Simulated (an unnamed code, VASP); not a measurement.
**MgZn4O in VASP and in the unnamed code**

Contents of INCAR:

```
SYSTEM = MgZn4O
  PREC = Accurate
  ENCUT = 600
  EDIFF = 1E-7
  ISMEAR = 0
  SIGMA = 0.2
  LREAL = .FALSE.
  LASPH = .TRUE.
  NELM = 60
  ALGO = Normal
  ISIF = 3
  LWAVE = .FALSE.
  LCHARG = .FALSE.
  GGA = PE
  IBRION = 2
  NSW = 36
  EDIFFG = -0.08
```

Contents of KPOINTS:

```
regular mesh
0
G
  4 4 4
  0 0 0
```

Contents of POSCAR:

```
MgZn4O
1.0
    0.0000000000      3.4252169100      3.4252169100
    3.4252169100      0.0000000000      3.4252169100
    3.4252169100      3.4252169100      0.0000000000
Mg Zn O
1 4 1
Direct
    0.7500000000      0.7500000000      0.7500000000
    0.3747620000      0.3747620000      0.8757140000
    0.8757140000      0.3747620000      0.3747620000
    0.3747620000      0.3747620000      0.3747620000
    0.3747620000      0.8757140000      0.3747620000
    0.0000000000      0.0000000000      0.0000000000
```

Input for the unnamed code:

```yaml
crystal:
  lattice:
    - [0.0, 3.42521691, 3.42521691]
    - [3.42521691, 0.0, 3.42521691]
    - [3.42521691, 3.42521691, 0.0]
  atoms:
    - { symbol: Mg, position: [0.75, 0.75, 0.75] }
    - { symbol: Zn, position: [0.374762, 0.374762, 0.875714] }
    - { symbol: Zn, position: [0.875714, 0.374762, 0.374762] }
    - { symbol: Zn, position: [0.374762, 0.374762, 0.374762] }
    - { symbol: Zn, position: [0.374762, 0.875714, 0.374762] }
    - { symbol: O, position: [0.0, 0.0, 0.0] }
basis:
  ecutwfc: 420
kpoints:
  mp_grid: { grid: [4, 4, 4] }
hamiltonian:
  xc: pbe
scf:
  occupations: { method: gaussian, width: 0.2 }
  lower_state_search: "off"
output:
  forces: true
  stress: true
  eigenvalues: true
relax:
  adjacent_minimum: "off"
  f_tol: 0.08
  max_steps: 16
  cell: { stress_tol: 0.8 }
```

Change from the starting cell: species swapped into the LuInCo4 type (F-43m, No. 216).

Alike in both runs: task relaxation of cell and atoms; functional PBE; k mesh 4 × 4 × 4; occupations gaussian, width 0.2 eV; no spin polarisation.

|  | VASP | unnamed code |
| --- | --- | --- |
| version | VASP 6.6.1 | unnamed code |
| potentials or method | VASP PAW PBE potentials, release 64 (Mg, Zn, O), cutoff 600 eV | scalar-relativistic, plane waves, PAW |
| valence electrons in the cell | 56 | 64 |

The unnamed code gave:

```
gap on the k mesh at the Fermi level, each at its own relaxed structure (eV) : none
relaxed volume (Å³/atom)                                                     : 15.63
relaxed cell length with the largest relative difference (Å)                 : 5.100
```

**Question.** Which values does VASP return?

**Answer.** gap on the k mesh at the Fermi level, each at its own relaxed structure (eV): none; relaxed volume (Å³/atom): 15.76; relaxed cell length with the largest relative difference (Å): 5.114.

A gap of «none» marks a metal or a gap that the smearing closes. VASP's potentials hold 56 valence electrons a cell and the unnamed code's 64, so a difference there can come from the potentials and not from the codes.

The k mesh is coarse, so the values compare programs but aren't converged. Noted on VASP's run: the volume moved by over 15 %.

Cost of the runs:

|  | VASP | unnamed code |
| --- | --- | --- |
| wall time | not given | 33 s |
| run on | 1 core | 1 thread |
| processor | AMD EPYC 7R43 (Zen 3) | Intel Xeon at 2.5 GHz (Skylake/Cascade Lake) |
| launch command | `mpirun -np 1 vasp_std > vasp.out` | `dft run input.yaml --threads 1 --pin off --max-ram 2560MiB --backend cpu --events-out ev --progress --plain --runs-dir out` |

Each time is that of a single run on a shared host, so it is rough. The unnamed code's time covers its whole relaxation, of 5 steps. The unnamed code was a development build. These times show the scale of the cost.
